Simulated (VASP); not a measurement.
Here is a VASP 6.6.1 calculation.

Contents of INCAR:

```
ALGO = Normal
EDIFF = 1E-6
ENCUT = 520
GGA = PE
ISIF = 2
ISMEAR = 0
LASPH = True
LCHARG = False
LREAL = False
LWAVE = False
NBANDS = 14
NELM = 100
PREC = Accurate
SIGMA = 0.1
```

File KPOINTS:

```
k-points
0
Gamma
  8 8 8
```

POSCAR

```
P
1.0
   -1.7280705800      1.7280705800      4.2764094100
    1.7280705800     -1.7280705800      4.2764094100
    1.7280705800      1.7280705800     -4.2764094100
P
3
Direct
    0.3798992300      0.3798992300      0.0000000000
    0.7500000000      0.2500000000      0.5000000000
    0.6201007700      0.6201007700      0.0000000000
```

Potentials or basis: VASP PAW PBE potentials, release 64 (P).

The run is started by

```console
$ cat potpaw_PBE.64/P/POTCAR > POTCAR
$ mpirun -np 1 vasp_std > vasp.out
```

Task: What does it give for the pressure?

Result: 23.6 GPa.

Task: Estimate the largest force.

Result: 1.243 eV/Å.

Forces in eV/Å, atoms in the order of the input:
```
P    0.000  0.000  1.243
P    0.000  0.000  0.000
P    0.000  0.000 -1.243
```

Caveat: the stress differs along the axes, from 20 to 26 GPa; an odd number of electrons without spin polarisation forces a metal; a magnetic or distorted state may lie lower.

Timing: a run of the PBE single point behind this (3 atoms in its input) took 25 s (wall time) on one MPI rank of Intel Xeon 6975P-C (Granite Rapids). The host was shared with other jobs, which can slow a run.
